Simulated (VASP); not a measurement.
CsH:

```
Cs H
1.0
     0.00000    3.52978    3.52978
     3.52978    0.00000    3.52978
     3.52978    3.52978    0.00000
Cs H
1 1
Direct
  0.00000 0.00000 0.00000
  0.25000 0.25000 0.25000
```

This cell differs from its parent crystal: volume changed by +3%.

Base run:

* Program: VASP 6.6.1
* Functional: PBE
* Potentials or basis: VASP PAW PBE potentials, release 64 (Cs_sv, H)
* Cutoff: 500 eV
* k mesh: 6 × 6 × 6
* Occupations: gaussian, width 0.01 eV
* Spin: no spin polarisation

Its results: band gap on the k mesh 2.89 eV, indirect (least direct gap 2.92 eV); pressure -0.2 GPa.

Problem. The run is repeated on the same cell with these changes: functional from PBE to r2SCAN; cutoff from 500 eV to 550 eV. What comes out?

Solution. Band gap on the k mesh 3.17 eV, indirect (least direct gap 3.19 eV); pressure -0.2 GPa.

r2SCAN gives the wider gap, since meta-GGAs in the generalised Kohn-Sham scheme recover part of the derivative discontinuity.

Caveats: spin-orbit coupling is left out, which moves the levels of the heavy elements; the PAW data sets were made with another functional, which shifts forces and pressure a little (some runs).

A k mesh can miss the band edges.

Wall time of the runs with 2 atoms in the input: PBE single point, 42 s; r2SCAN single point, 2.5 min. They ran on one MPI rank of Intel Xeon 8259CL. Launch command: `mpirun -np 1 vasp_std > vasp.out`. This isn't a like-for-like benchmark. The hosts were shared with other jobs, which can slow a run.
